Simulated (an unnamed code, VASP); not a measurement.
## TiIn4: VASP beside the unnamed code

Contents of INCAR:

```
PREC = Accurate
ENCUT = 600
EDIFF = 1E-6
ISMEAR = 0
SIGMA = 0.1
LREAL = F
LASPH = T
NELM = 80
ALGO = Normal
ISIF = 3
LWAVE = F
LCHARG = F
GGA = PE
IBRION = 2
NSW = 90
EDIFFG = -0.04
```

KPOINTS

```
regular mesh
0
Gamma
  4 4 4
```

The input POSCAR:

```
TiIn4
1.0
    5.1153572100      0.0000000000      0.0000000000
    0.0000000000      5.1153572100      0.0000000000
    0.0000000000      0.0000000000      5.1153572100
Ti In
1 4
Direct
    0.5000000000      0.5000000000      0.5000000000
    0.0000000000      0.5000000000      0.5000000000
    0.5000000000      0.0000000000      0.5000000000
    0.5000000000      0.5000000000      0.0000000000
    0.0000000000      0.0000000000      0.0000000000
```

Input for the unnamed code:

```yaml
crystal:
  lattice:
    - [5.11535721, 0.0, 0.0]
    - [0.0, 5.11535721, 0.0]
    - [0.0, 0.0, 5.11535721]
  atoms:
    - { symbol: Ti, position: [0.5, 0.5, 0.5] }
    - { symbol: In, position: [0.0, 0.5, 0.5] }
    - { symbol: In, position: [0.5, 0.0, 0.5] }
    - { symbol: In, position: [0.5, 0.5, 0.0] }
    - { symbol: In, position: [0.0, 0.0, 0.0] }
basis:
  ecutwfc: 420
kpoints:
  mp_grid: { grid: [4, 4, 4] }
hamiltonian:
  xc: pbe
scf:
  occupations: { method: gaussian, width: 0.1 }
  lower_state_search: "off"
output:
  forces: true
  stress: true
  eigenvalues: true
relax:
  adjacent_minimum: "off"
  f_tol: 0.04
  max_steps: 70
  cell: { stress_tol: 0.4 }
```

Alike in both runs: task relaxation of cell and atoms; functional PBE; k mesh 4 × 4 × 4; occupations gaussian, width 0.1 eV; no spin polarisation.

|  | VASP | unnamed code |
| --- | --- | --- |
| version | VASP 6.6.1 | unnamed code |
| potentials or method | VASP PAW PBE potentials, release 64 (Ti_sv, In_d), cutoff 600 eV | scalar-relativistic, plane waves, PAW |
| valence electrons in the cell | 64 | 64 |

The unnamed code gave:

* gap on the k mesh at the Fermi level, each at its own relaxed structure (eV): none
* relaxed volume (Å³/atom): 31.74
* relaxed length of the cell vector where the two differ most in proportion (Å): 5.414

Q: Estimate VASP's values.

A: gap on the k mesh at the Fermi level, each at its own relaxed structure (eV): none; relaxed volume (Å³/atom): 31.94; relaxed length of the cell vector where the two differ most in proportion (Å): 5.425.

A gap of «none» marks a metal or a gap that the smearing closes.

Noted on VASP's run: the volume moved by over 15 %.

Run times:

- unnamed code: 16 s of wall time on 1 thread of an Arm Neoverse V1, started by `dft run input.yaml --threads 1 --pin off --max-ram 2560MiB --backend cpu --events-out ev --progress --plain --runs-dir out`.

Each run was timed once on a host shared with other jobs, which can slow it. The unnamed code's time covers its whole relaxation, of 4 steps. The unnamed code was a development build. These times show the scale of the cost.
